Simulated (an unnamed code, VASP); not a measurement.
## SiC in VASP and in the unnamed code

```
Si C
1.0
     0.01631    2.17400    2.17400
     2.19030    0.00000    2.19030
     2.17400    2.17400    0.01631
Si C
1 1
Direct
  0.00000 0.00000 0.00000
  0.75000 0.75000 0.75000
```

Change from the starting cell: strain +0.0150 x Voigt [0, 0, 0, 0, 1, 0], atoms carried along.

Alike in both runs: task single point; functional r2SCAN; k mesh 12 × 12 × 12; occupations gaussian, width 0.05 eV; no spin polarisation.

|  | VASP | unnamed code |
| --- | --- | --- |
| version | VASP 6.6.1 | unnamed code |
| potentials or method | VASP PAW PBE potentials, release 64 (Si, C) | scalar-relativistic, plane waves, PAW |
| plane-wave cutoff (eV) | 520 | 500 |
| valence electrons in the cell | 8 | 8 |

|  | VASP | unnamed code | unnamed code less VASP |
| --- | --- | --- | --- |
| gap on the k mesh at the Fermi level (eV) | 1.67 | 1.66 | -0.011 |
| least direct gap on the mesh (eV) | 4.94 | 4.92 | -0.012 |
| pressure (GPa) | 1.2 | 1.4 | +0.19 |
| traceless stress, the component that is largest in VASP (GPa) | -4.35 | -4.33 | +0.018 |
| rms of the force components (eV/Å) | 0.068 | 0.069 | +0.0006 |

VASP's potentials were made for PBE, not for r2SCAN. Atom by atom the forces differ by 0.001 eV/Å (rms over components).

Time and hardware:

- unnamed code: 5.1 s of wall time on 1 thread of an Intel Xeon 6975P-C (Granite Rapids), started by `dft run input.yaml --threads 1 --pin off --max-ram 2560MiB --backend cpu --events-out ev --progress --plain --runs-dir out`.

Each time is that of a single run on a host shared with other jobs, which can slow it. A time includes anything else that the run computed. The unnamed code was a development build. These times show the scale of the cost.
